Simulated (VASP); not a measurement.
A run of VASP 6.6.1 is set up as follows.

INCAR

```
SYSTEM = Si16Ge
  PREC = Accurate
  ENCUT = 520
  EDIFF = 1E-6
  ISMEAR = 0
  SIGMA = 0.02
  LREAL = Auto
  LASPH = .TRUE.
  NELM = 60
  ALGO = Normal
  ISIF = 2
  LWAVE = .FALSE.
  LCHARG = .FALSE.
  GGA = PE
  NBANDS = 53
```

File KPOINTS:

```
Automatic mesh
0
G
  2 2 2
  0 0 0
```

Contents of POSCAR:

```
Si16Ge
1.0
    0.0000000000      5.4300000000      5.4300000000
    5.4300000000      0.0000000000      5.4300000000
    5.4300000000      5.4300000000      0.0000000000
Si Ge
16 1
Direct
   -0.0002651238      0.0004723681     -0.0004523995
    0.1237051938      0.1251779394      0.1235460157
    0.0048798570      0.0056138829      0.4943986005
    0.1244351254      0.1244403285      0.6268719067
    0.0027918429      0.4974098448      0.0026102839
    0.1237343582      0.6277975086      0.1235122351
    0.0049904383      0.4952207415      0.4942906590
    0.1365386073      0.6231136070      0.6172003635
    0.4944810478      0.0057180899      0.0048010214
    0.6270596907      0.1244742023      0.1242439892
    0.4966704402      0.0035387169      0.4964784292
    0.6223823567      0.1372535275      0.6224558440
    0.4945878087      0.4953291098      0.0046966883
    0.6173842941      0.6233720057      0.1363533063
    0.4997451962      0.5004595610      0.4995586432
    0.6226400803      0.6181319142      0.6221991480
    0.7497465061      0.7504624418      0.7495603155
```

Potentials or basis: VASP PAW PBE potentials, release 64 (Si, Ge_d).

Launch:

```bash
$ cat potpaw_PBE.64/Si/POTCAR potpaw_PBE.64/Ge_d/POTCAR > POTCAR
$ mpirun -np 1 vasp_std > vasp.out
```

Problem. What does it give for the band gap on the k mesh?

Solution. Zero (bands 39 and 40 overlap by 0.34 eV).

Problem. What does it give for the largest force?

Solution. 0.006 eV/Å.

Problem. What does it give for the pressure?

Solution. 6.7 GPa.

Stress tensor (GPa, compression positive):
```
6.82 0.00 0.00
0.00 6.37 0.00
0.00 0.00 6.80
```

Caveat: the k points lie up to 0.50 Å⁻¹ apart.

The PBE single point behind this (17 atoms in its input) took 2.5 min (wall time) on one MPI rank of Intel Xeon 6975P-C (Granite Rapids). The host was shared with other jobs, which can slow a run.
